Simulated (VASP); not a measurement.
Crystal: Ga2SbN.

```
N Ga Sb
1.0
     3.57961    0.00000    0.00000
     0.00000    3.57961    0.00000
     0.00000    0.00000    5.89437
N Ga Sb
1 2 1
Direct
  0.00000 0.00000 0.00000
  0.00000 0.50000 0.83749
  0.50000 0.00000 0.16251
  0.50000 0.50000 0.50000
```

Base run:

```yaml
Program: VASP 6.6.1
Functional: PBE
Potentials_or_basis: VASP PAW PBE potentials, release 64 (N, Ga_d, Sb)
Cutoff: 600 eV
k_mesh: 6 × 6 × 4
Occupations: fermi-dirac, width 0.02 eV
Spin: no spin polarisation
```

Its results: band gap on the k mesh zero (bands 18 and 19 overlap by 1.83 eV); pressure 3.0 GPa; largest force 0.022 eV/Å.

The run is repeated on the same cell with these changes: dispersion from none to D4. What comes out?

Band gap on the k mesh zero (bands 18 and 19 overlap by 1.83 eV); pressure -0.5 GPa; largest force 0.019 eV/Å.

Dispersion adds attraction, which lowers the pressure at fixed volume and, as a term added to the energy, leaves the levels alone.

Caveats: spin-orbit coupling is left out, which moves the levels of the heavy elements.

Wall-clock times with 4 atoms in the input: PBE+D4 single point, 66 s on one MPI rank of Intel Xeon 8481C; PBE single point, 66 s on one MPI rank of Intel Xeon (Emerald Rapids). Launch command: `mpirun -np 1 vasp_std > vasp.out`. The times give a sense of scale, and aren't a controlled comparison. The hosts were shared, so the times are rough.
